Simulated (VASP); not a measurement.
Crystal: TiO2.

```
CELL_PARAMETERS angstrom
4.59220 0.00000 0.00000
0.00000 4.59220 0.00000
0.00000 0.00000 2.95740
ATOMIC_POSITIONS crystal
Ti 0.00000 0.00000 0.00000
Ti 0.50000 0.50000 0.50000
O 0.30496 0.30496 0.00000
O 0.19504 0.80496 0.50000
O 0.69504 0.69504 0.00000
O 0.80496 0.19504 0.50000
```

| Item | Value |
| --- | --- |
| Program | VASP 6.6.1 |
| Task | relaxation of cell and atoms |
| Functional | LDA |
| Potentials or basis | VASP PAW LDA potentials, release 64 (Ti_sv, O) |
| Cutoff | 600 eV |
| k mesh | 6 × 6 × 8 |
| Occupations | gaussian, width 0.02 eV |
| Spin | no spin polarisation |

At the start: pressure -7.0 GPa; volume 10.39 Å³/atom.

**Question.** How do energy, volume and symmetry change on relaxing?

**Answer.** Over 9 steps the energy falls by 7.1 meV/atom and the volume is 10.09 Å³/atom (-2.9 %); space group P4_2/mnm (No. 136, to 0.1 Å) before and after.

Step by step:
```
step  energy change (eV)  largest force (eV/Å)  pressure (GPa)  volume (Å³)
   1              0.0000                0.0012           -7.04        62.37
   2              0.0410                0.3942           11.27        58.33
   3             -0.0402                0.1497           -0.09        60.66
   4             -0.0402                0.1529            0.05        60.62
   5             -0.0424                0.0151            0.09        60.53
   6             -0.0424                0.0019            0.07        60.52
   7             -0.0424                0.0014            0.09        60.52
   8             -0.0424                0.0052           -0.09        60.56
   9             -0.0424                0.0032           -0.01        60.54
```

Final structure:
```cif
data_structure
_symmetry_space_group_name_H-M 'P 1'
_symmetry_Int_Tables_number 1
_cell_length_a 4.5520
_cell_length_b 4.5520
_cell_length_c 2.9218
_cell_angle_alpha 90.000
_cell_angle_beta 90.000
_cell_angle_gamma 90.000
_cell_volume 60.54
loop_
_atom_site_label
_atom_site_type_symbol
_atom_site_fract_x
_atom_site_fract_y
_atom_site_fract_z
_atom_site_occupancy
Ti1 Ti 0.00000 0.00000 0.00000 1
Ti2 Ti 0.50000 0.50000 0.50000 1
O1 O 0.30382 0.30382 0.00000 1
O2 O 0.19618 0.80382 0.50000 1
O3 O 0.69618 0.69618 0.00000 1
O4 O 0.80382 0.19618 0.50000 1
```

The LDA cell relaxation behind this (6 atoms in its input) took 10 min of wall time on one MPI rank of virtual AMD Turin. Launch command: `mpirun -np 1 vasp_std > vasp.out`. The host was shared with other jobs.
